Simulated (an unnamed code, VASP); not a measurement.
## Li3ScCl3 in VASP and in the unnamed code

INCAR

```
  PREC = Accurate
  ENCUT = 520
  EDIFF = 1E-6
  ISMEAR = 0
  SIGMA = 0.1
  LREAL = False
  LASPH = True
  NELM = 150
  ALGO = Normal
  ISIF = 2
  LWAVE = False
  LCHARG = True
  ISPIN = 2
  MAGMOM = 0 0 0 0 0 0 1 1 0 0 0 0 0 0
  LORBIT = 11
  LMAXMIX = 4
  GGA = PE
  LELF = True
  LVHAR = True
  NBANDS = 58
```

File KPOINTS:

```
regular mesh
0
Gamma
  6 6 1
```

The input POSCAR:

```
Li3ScCl3
1.0
    3.6161093633      0.0000000000      0.0000000000
   -1.8080546816      3.1316425715      0.0000000000
    0.0000000000      0.0000000000     25.7508287561
Li Sc Cl
6 2 6
Direct
    0.0000000000      0.0000000000      0.8483692172
    0.0000000000      0.0000000000      0.3483692172
    0.3333333333      0.6666666667      0.9810449441
    0.6666666667      0.3333333333      0.4810449441
    0.3333333333      0.6666666667      0.6115357064
    0.6666666667      0.3333333333      0.1115357064
    0.3333333333      0.6666666667      0.2374893070
    0.6666666667      0.3333333333      0.7374893070
    0.0000000000      0.0000000000      0.6552801678
    0.0000000000      0.0000000000      0.1552801678
    0.3333333333      0.6666666667      0.8927974885
    0.6666666667      0.3333333333      0.3927974885
    0.3333333333      0.6666666667      0.5234831691
    0.6666666667      0.3333333333      0.0234831691
```

Input for the unnamed code:

```yaml
crystal:
  lattice:
    - [3.6161093633, 0.0, 0.0]
    - [-1.8080546816, 3.1316425715, 0.0]
    - [0.0, 0.0, 25.7508287561]
  atoms:
    - { symbol: Li, position: [0.0, 0.0, 0.8483692172] }
    - { symbol: Li, position: [0.0, 0.0, 0.3483692172] }
    - { symbol: Li, position: [0.3333333333, 0.6666666667, 0.9810449441] }
    - { symbol: Li, position: [0.6666666667, 0.3333333333, 0.4810449441] }
    - { symbol: Li, position: [0.3333333333, 0.6666666667, 0.6115357064] }
    - { symbol: Li, position: [0.6666666667, 0.3333333333, 0.1115357064] }
    - { symbol: Sc, position: [0.3333333333, 0.6666666667, 0.237489307], spin: 1.0 }
    - { symbol: Sc, position: [0.6666666667, 0.3333333333, 0.737489307], spin: 1.0 }
    - { symbol: Cl, position: [0.0, 0.0, 0.6552801678] }
    - { symbol: Cl, position: [0.0, 0.0, 0.1552801678] }
    - { symbol: Cl, position: [0.3333333333, 0.6666666667, 0.8927974885] }
    - { symbol: Cl, position: [0.6666666667, 0.3333333333, 0.3927974885] }
    - { symbol: Cl, position: [0.3333333333, 0.6666666667, 0.5234831691] }
    - { symbol: Cl, position: [0.6666666667, 0.3333333333, 0.0234831691] }
basis:
  ecutwfc: 420
kpoints:
  mp_grid: { grid: [6, 6, 1] }
hamiltonian:
  xc: pbe
scf:
  occupations: { method: gaussian, width: 0.1 }
  lower_state_search: "off"
output:
  forces: true
  stress: true
  eigenvalues: true
  populations: true
magnetization:
  spin_polarized: true
```

Alike in both runs: task single point; functional PBE; k mesh 6 × 6 × 1; occupations gaussian, width 0.1 eV; collinear spin.

|  | VASP | unnamed code |
| --- | --- | --- |
| version | VASP 6.6.1 | unnamed code |
| potentials or method | VASP PAW PBE potentials, release 64 (Li_sv, Sc_sv, Cl) | scalar-relativistic, plane waves, PAW |
| plane-wave cutoff (eV) | 520 | 420 |
| valence electrons in the cell | 82 | 82 |

The unnamed code gave:

* gap on the k mesh at the Fermi level (eV): none
* rms of the force components (eV/Å): 0.024
* net moment per atom (μB): 0.15
* size of the moment on the site where the two differ most (μB): 0.53

Q: What did VASP give for the same quantities?

A: gap on the k mesh at the Fermi level (eV): none; rms of the force components (eV/Å): 0.028; net moment per atom (μB): 0.15; size of the moment on the site where the two differ most (μB): 0.54.

Site moments also hang on the region over which each program counts them. Atom by atom the forces differ by 0.005 eV/Å (rms over components). A gap of «none» marks a metal or a gap that the smearing closes.

Noted on VASP's run: the cutoff is under 1.25 times that of the potentials, so the pressure is a little rough.

Run times:

- unnamed code: 48 s of wall time on 1 thread of an Arm Neoverse V1, started by `dft run input.yaml --threads 1 --pin off --max-ram 2560MiB --backend cpu --events-out ev --progress --plain --runs-dir out`.

Each time is that of a single run on a host shared with other jobs, which can slow it. A time includes anything else that the run computed. The unnamed code was a development build.
